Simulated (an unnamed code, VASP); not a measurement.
Two plane-wave programs on Ge

The input INCAR:

```
SYSTEM = Ge
PREC = Accurate ; ENCUT = 600
EDIFF = 1E-6 ; ISMEAR = 0
SIGMA = 0.1 ; LREAL = .FALSE.
LASPH = .TRUE. ; NELM = 80
ALGO = Normal ; ISIF = 3
LWAVE = .FALSE. ; LCHARG = .FALSE.
GGA = PS ; IBRION = 2
NSW = 100 ; EDIFFG = -0.002
KPAR = 4
```

KPOINTS

```
regular mesh
0
G
  12 12 4
  0 0 0
```

POSCAR

```
Ge
1.0
    4.0041465831      0.0000000000      0.0000000000
   -2.0020732915      3.4676926614      0.0000000000
    0.0000000000      0.0000000000     13.1450444226
Ge
8
Direct
    0.0000000000      0.0000000000      0.4068077141
    0.0000000000      0.0000000000      0.5931922859
    0.0000000000      0.0000000000      0.9068077141
    0.0000000000      0.0000000000      0.0931922859
    0.3333333333      0.6666666667      0.3441392274
    0.6666666667      0.3333333333      0.6558607726
    0.6666666667      0.3333333333      0.8441392274
    0.3333333333      0.6666666667      0.1558607726
```

Input for the unnamed code:

```yaml
crystal:
  lattice:
    - [4.0041465831, 0.0, 0.0]
    - [-2.0020732915, 3.4676926614, 0.0]
    - [0.0, 0.0, 13.1450444226]
  atoms:
    - { symbol: Ge, position: [0.0, 0.0, 0.4068077141] }
    - { symbol: Ge, position: [0.0, 0.0, 0.5931922859] }
    - { symbol: Ge, position: [0.0, 0.0, 0.9068077141] }
    - { symbol: Ge, position: [0.0, 0.0, 0.0931922859] }
    - { symbol: Ge, position: [0.3333333333, 0.6666666667, 0.3441392274] }
    - { symbol: Ge, position: [0.6666666667, 0.3333333333, 0.6558607726] }
    - { symbol: Ge, position: [0.6666666667, 0.3333333333, 0.8441392274] }
    - { symbol: Ge, position: [0.3333333333, 0.6666666667, 0.1558607726] }
basis:
  ecutwfc: 420
kpoints:
  mp_grid: { grid: [12, 12, 4] }
hamiltonian:
  xc: pbesol
  pseudopotentials: { kind: paw, paw: { folder: soft_1 } }
scf:
  occupations: { method: gaussian, width: 0.1 }
output:
  forces: true
  stress: true
  eigenvalues: true
  write_density: true
  write_potential: true
  elf: true
  volumetric_format: npy
relax:
  adjacent_minimum: "off"
  f_tol: 0.002
  max_steps: 80
  cell: { stress_tol: 0.02 }
```

Alike in both runs: task relaxation of cell and atoms; functional PBEsol; k mesh 12 × 12 × 4; occupations gaussian, width 0.1 eV; no spin polarisation.

|  | VASP | unnamed code |
| --- | --- | --- |
| version | VASP 6.6.1 | unnamed code |
| potentials or method | VASP PAW PBE potentials, release 64 (Ge_d) | scalar-relativistic, plane waves, PAW |
| plane-wave cutoff (eV) | 600 | 420 |
| valence electrons in the cell | 112 | 112 |

VASP gave:

* gap on the k mesh at the Fermi level, each at its own relaxed structure (eV): none
* relaxed volume (Å³/atom): 22.80
* relaxed length of the cell vector where the two differ most in proportion (Å): 13.142

Estimate the unnamed code's values.

gap on the k mesh at the Fermi level, each at its own relaxed structure (eV): none; relaxed volume (Å³/atom): 22.82; relaxed length of the cell vector where the two differ most in proportion (Å): 13.145.

VASP's potentials were made for PBE, not for PBEsol, and the unnamed code warns of the same on its side. A gap of «none» marks a metal or a gap that the smearing closes.

How long it took:

|  | unnamed code | VASP |
| --- | --- | --- |
| wall time | 7.5 s | not given |
| run on | 8 threads | 4 cores (one MPI rank each) |
| processor | Intel Xeon 6975P-C (Granite Rapids) | AMD EPYC 9R45 (Zen 5) |
| launch command | `dft run input.yaml --threads 8 --pin off --max-ram 24576MiB --backend cpu --events-out ev --progress --plain --runs-dir out` | `mpirun -np 4 vasp_std > vasp.out` |

Each run was timed once on a host shared with other jobs, which can slow it. The unnamed code's time covers its whole relaxation, of 2 steps. The unnamed code was a development build.
